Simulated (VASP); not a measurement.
# As (I4/mmm) in VASP: electric field gradients with PBE

Aim: the electric field gradients of As with PBE.

All numbers are computed with VASP 6.6.1; they aren't measurements. Logs are shortened: lines on timing, memory, paths and dates and some standing lists are left out, and cuts for length are marked.

## (1) The cell of the first run

It takes space group I4/mmm (No. 139, tetragonal). The conventional cell has a = 3.334 Å, b = 3.334 Å, c = 3.368 Å, α = 90.00°, β = 90.00°, γ = 90.00°. As (site symmetry 4/mmm) has 14 As at 2.90 to 3.37 Å within 3.8 Å.

This isn't the form of As at room conditions, which is rhombohedral.

## (2) Electric field gradients, PBE (x and y stretched by -1 %, z held)

INCAR

```
  PREC = Accurate
  ENCUT = 400
  EDIFF = 1E-8
  ISMEAR = -1
  SIGMA = 0.05
  LREAL = F
  LASPH = T
  NELM = 120
  ALGO = Normal
  ISIF = 2
  LWAVE = F
  LCHARG = F
  GGA = PE
  LEFG = T
  NBANDS = 8
  GGA_COMPAT = F
```

KPOINTS

```
regular mesh
0
Gamma
  16 16 16
```

POSCAR

```
As
1.0
   -1.6671432180      1.6671432180      1.6839830485
    1.6671432180     -1.6671432180      1.6839830485
    1.6671432180      1.6671432180     -1.6839830485
As
1
Direct
    0.0000000000      0.0000000000      0.0000000000
```

Potentials or basis: VASP PAW PBE potentials, release 64 (As).

On the command line:

```console
$ cat potpaw_PBE.64/As/POTCAR > POTCAR
$ mpirun -np 1 vasp_std > vasp.out
```

OUTCAR:

```text
PREC = Accurate
   ENCUT = 400
   EDIFF = 1E-8
   ISMEAR = -1
   LREAL = F
   LASPH = T
   NELM = 120
   ISIF = 2
   GGA = PE

 ion  position               nearest neighbor table
   1  0.000  0.000  0.000-

  LATTYP: Found a body centered tetragonal cell.
 ALAT       =     3.3342864360
 C/A-ratio  =     1.0101010101

  Lattice vectors:

 A1 = (  -1.6671432180,   1.6671432180,   1.6839830485)
 A2 = (   1.6671432180,  -1.6671432180,   1.6839830485)
 A3 = (   1.6671432180,   1.6671432180,  -1.6839830485)

Analysis of symmetry for initial positions (statically):
=====================================================================
 Subroutine PRICEL returns:
 Original cell was already a primitive cell.

 Routine SETGRP: Setting up the symmetry group for a
 body centered tetragonal supercell.

 Subroutine GETGRP returns: Found 16 space group operations
 (whereof 16 operations were pure point group operations)
 out of a pool of 16 trial point group operations.

The static configuration has the point symmetry D_4h.

Analysis of symmetry for dynamics (positions and initial velocities):
=====================================================================
 Subroutine PRICEL returns:
 Original cell was already a primitive cell.

 Routine SETGRP: Setting up the symmetry group for a
 body centered tetragonal supercell.

 Subroutine GETGRP returns: Found 16 space group operations
 (whereof 16 operations were pure point group operations)
 out of a pool of 16 trial point group operations.

The dynamic configuration has the point symmetry D_4h.

 Subroutine INISYM returns: Found 16 space group operations
 (whereof 16 operations are pure point group operations),
 and found     1 'primitive' translations

----------------------------------------------------------------------------------------

                                     Primitive cell

  volume of cell :      18.7216

  direct lattice vectors                    reciprocal lattice vectors
    -1.667143218  1.667143218  1.683983049     0.000000000  0.299914245  0.296915103
     1.667143218 -1.667143218  1.683983049     0.299914245  0.000000000  0.296915103
     1.667143218  1.667143218 -1.683983049     0.299914245  0.299914245  0.000000000

  length of vectors
     2.897331863  2.897331863  2.897331863     0.422027408  0.422027408  0.424142793

  position of ions in fractional coordinates (direct lattice)
     0.000000000  0.000000000  0.000000000

  ion indices of the primitive-cell ions
   primitive index   ion index
                 1           1

----------------------------------------------------------------------------------------

 KPOINTS: regular mesh

Automatic generation of k-mesh.
 Grid dimensions read from file:
 generate k-points for:   16   16   16

 Generating k-lattice:

  Cartesian coordinates                     Fractional coordinates (reciprocal lattice)
     0.000000000  0.018744640  0.018557194     0.062500000  0.000000000  0.000000000
     0.018744640  0.000000000  0.018557194     0.000000000  0.062500000  0.000000000
     0.018744640  0.018744640  0.000000000     0.000000000  0.000000000  0.062500000

  Length of vectors
     0.026376713  0.026376713  0.026508925

  Shift w.r.t. Gamma in fractional coordinates (k-lattice)
     0.000000000  0.000000000  0.000000000

 Subroutine IBZKPT returns following result:
 ===========================================

 Found    349 irreducible k-points:

 Following reciprocal coordinates:
            Coordinates               Weight
  0.000000  0.000000  0.000000      1.000000
  0.062500  0.000000 -0.000000      8.000000
  0.125000  0.000000 -0.000000      8.000000
  0.187500  0.000000 -0.000000      8.000000
  0.250000  0.000000 -0.000000      8.000000
  0.312500  0.000000  0.000000      8.000000
[... 16 lines left out ...]
 -0.125000  0.062500  0.000000     16.000000
 -0.062500  0.062500  0.000000      4.000000
 [... further k-points ...]
   k-points           NKPTS =    349   k-points in BZ     NKDIM =    349   number of bands    NBANDS=      8
   number of dos      NEDOS =    301   number of ions     NIONS =      1
   total plane-waves  NPLWV =   8000
   dimension x,y,z NGX =    20 NGY =   20 NGZ =   20
   dimension x,y,z NGXF=    40 NGYF=   40 NGZF=   40
   ions per type =               1
   NGX,Y,Z   is equivalent  to a cutoff of  11.48, 11.48, 11.48 a.u.
   NGXF,Y,Z  is equivalent  to a cutoff of  22.95, 22.95, 22.95 a.u.
 SYSTEM =  unknown system
   PREC   = accura    normal or accurate (medium, high low for compatibility)
   ISTART =      0    job   : 0-new  1-cont  2-samecut
   ICHARG =      2    charge: 1-file 2-atom 10-const
   ISPIN  =      1    spin polarized calculation?
   LNONCOLLINEAR =      F non collinear calculations
   LSORBIT =      F    spin-orbit coupling
   LASPH  =      T    aspherical Exc in radial PAW
   ENCUT  =  400.0 eV  29.40 Ry    5.42 a.u.   4.72  4.72  4.72*2*pi/ulx,y,z
   NELM   =    120;   NELMIN=  2; NELMDL= -5     # of ELM steps
   EDIFF  = 0.1E-07   stopping-criterion for ELM
   LREAL  =      F    real-space projection
   EDIFFG = 0.1E-06   stopping-criterion for IOM
   NSW    =      0    number of steps for IOM
   IBRION =     -1    ionic relax: 0-MD 1-quasi-New 2-CG
   NFREE  =      0    steps in history (QN), initial steepest desc. (CG)
   ISIF   =      2    stress and relaxation
   ISYM   =      2    0-nonsym 1-usesym 2-fastsym
   POTIM  = 0.5000    time-step for ionic-motion
   TEBEG  =    0.0;   TEEND  =   0.0 temperature during run
   PSTRESS=    0.0 pullay stress
   NELECT =       5.0000    total number of electrons
   NUPDOWN=      -1.0000    fix difference up-down
   EMIN   =  10.00;   EMAX   =-10.00  energy-range for DOS
   EFERMI =   0.00;   METHOD = LEGACY
   ISMEAR =    -1;   SIGMA  =   0.05  broadening in eV -4-tet -1-fermi 0-gaus
   EFERMI_NEDOS =   21; number of points for ismear=-14 and -15
   IALGO  =     38    algorithm
   IMIX   =      4    mixing-type and parameters
     AMIX     =   0.40;   BMIX     =  1.00
     AMIX_MAG =   1.60;   BMIX_MAG =  1.00
  volume/ion in A,a.u.               =      18.72       126.34
  Fermi-wavevector in a.u.,A,eV,Ry     =   1.054266  1.992274 15.122568  1.111477
  Thomas-Fermi vector in A             =   2.189420
   LORBIT       =      0    0 simple, 1 ext, 2 COOP (PROOUT), +10 PAW based schemes
   GGA     = PE    functional components
   LHFCALC =     F    Hartree Fock is set to
   AEXX    =    0.0000 exact exchange contribution
   IVDW    =     0    specifies the selected vdW correction
   LEPSILON=     F    determine dielectric tensor
   LRPA    =     F    only Hartree local field effects (RPA)
 non-spin polarized calculation
  energy-cutoff  :      400.00
  volume of cell :       18.72
 maximum number of plane-waves:       370
   NGX =  9   NGY =  9   NGZ =  9

 number of electron       5.0000000 magnetization

 Free energy of the ion-electron system (eV)
  ---------------------------------------------------
  ext. energy  EPLUGINS =         0.00000000
  ---------------------------------------------------
  free energy    TOTEN  =        -4.23217839 eV

  energy without entropy =       -4.22698062  energy(sigma->0) =       -4.22957951

 E-fermi :   6.5732     XC(G=0): -10.8472

 val. band max:        6.5660284254   @ k =  -0.1875  -0.4375   0.1250
 cond. band min:       6.5737429137   @ k =  -0.1875   0.5000   0.1250
 fundamental gap:      0.0077144883
 Fermi energy:         6.5731617804

 k-point     1 :       0.0000    0.0000    0.0000
  band No.  band energies     occupation
      1      -8.5536      2.00000
      2      12.6718      0.00000
      3      12.7130      0.00000
      4      12.7130      0.00000
      5      19.7068      0.00000
      6      19.7068      0.00000
      7      19.9227      0.00000
      8      21.5667      0.00000

 k-point     2 :       0.0625    0.0000   -0.0000
  band No.  band energies     occupation
      1      -8.4552      2.00000
      2      11.9925      0.00000
      3      12.4279      0.00000
      4      12.6345      0.00000
      5      19.3323      0.00000
      6      19.4271      0.00000
      7      20.2853      0.00000
      8      21.5206      0.00000
[... 221 lines left out ...]
 k-point    23 :      -0.1250    0.0625    0.0000
  band No.  band energies     occupation
      1      -8.2569      2.00000
      2      10.9018      0.00000
      3      11.9965      0.00000
      4      12.3445      0.00000
      5      18.6695      0.00000
      6      18.9508      0.00000
      7      20.6689      0.00000
      8      20.9708      0.00000

 k-point    24 :      -0.0625    0.0625    0.0000
  band No.  band energies     occupation
      1      -8.4542      2.00000
      2      12.0315      0.00000
      3      12.3778      0.00000
      4      12.6433      0.00000
      5      19.2153      0.00000
      6      19.5510      0.00000
      7      20.1819      0.00000
      8      21.7079      0.00000

 [... further k-points ...]

------------------------ aborting loop because EDIFF is reached ----------------------------------------

  FORCE on cell =-STRESS in cart. coord.  units (eV):
  Direction    XX          YY          ZZ          XY          YZ          ZX
  --------------------------------------------------------------------------------------
  -------------------------------------------------------------------------------------
  Total        0.2208127      0.2208127      0.1536573      0.0000000     -0.0000000      0.0000000
  in kB       18.8969224     18.8969224     13.1498334      0.0000000     -0.0000000      0.0000000
  external PRESSURE =      16.9812261 kB  Pullay stress =       0.0000000 kB

 VOLUME and BASIS-vectors are now :
 -----------------------------------------------------------------------------
  energy-cutoff  :      400.00
  volume of cell :       18.72
      direct lattice vectors                 reciprocal lattice vectors
    -1.667143218  1.667143218  1.683983049     0.000000000  0.299914245  0.296915103
     1.667143218 -1.667143218  1.683983049     0.299914245  0.000000000  0.296915103
     1.667143218  1.667143218 -1.683983049     0.299914245  0.299914245  0.000000000

 POSITION                                       TOTAL-FORCE (eV/Angst)
 -----------------------------------------------------------------------------------
      0.00000      0.00000      0.00000        -0.000000      0.000000     -0.000000
 -----------------------------------------------------------------------------------
    total drift:                                0.000000      0.000000     -0.000000

  FREE ENERGIE OF THE ION-ELECTRON SYSTEM (eV)
  ---------------------------------------------------
  free  energy   TOTEN  =        -4.2321783939 eV

  energy  without entropy=       -4.2269806231  energy(sigma->0) =       -4.22957951

 Electric field gradients (V/A^2)
---------------------------------------------------------------------
 ion       V_xx      V_yy      V_zz      V_xy      V_xz      V_yz
---------------------------------------------------------------------
   1      -0.454    -0.454     0.907     0.000     0.000     0.000
---------------------------------------------------------------------

 Electric field gradients after diagonalization (V/A^2)
 (convention: |V_zz| > |V_xx| > |V_yy|)
----------------------------------------------------------------------
 ion       V_xx      V_yy      V_zz     asymmetry (V_yy - V_xx)/ V_zz
----------------------------------------------------------------------
   1      -0.454    -0.453     0.907       0.000
----------------------------------------------------------------------

           NMR quadrupolar parameters

 Cq : quadrupolar parameter    Cq=e*Q*V_zz/h
 eta: asymmetry parameters     (V_yy - V_xx)/ V_zz
 Q  : nuclear electric quadrupole moment in mb (millibarn)
----------------------------------------------------------------------
 ion       Cq(MHz)       eta       Q (mb)
----------------------------------------------------------------------
   1       0.002       0.000       1.000
----------------------------------------------------------------------
```

Wall time 31 s (1 thread of Intel Xeon 8481C, shared host); peak memory 0.15 GiB.

What came out:

- Free energy: -4.2322 eV
- Pressure: 1.7 GPa
- Band gap on the k mesh: zero (an odd number of electrons rules out a gap without spin polarisation)
- Largest electric field gradient by atom: As +0.9 V/Å²

Stress tensor (GPa, compression positive):
```
1.89 0.00 0.00
0.00 1.89 0.00
0.00 0.00 1.31
```

Electric field gradients, principal values (V/Å²):
```csv
atom,least,middle,greatest (by size)
1 As,-0.453,-0.454,0.907
```

Caveat: the cell differs from its parent crystal (x and y stretched by -1 %, z held); without QUAD_EFG the Cq values of the log hold for a quadrupole moment of 1 mb, not for the nuclei; an odd number of electrons without spin polarisation forces a metal; a magnetic or distorted state may lie lower.
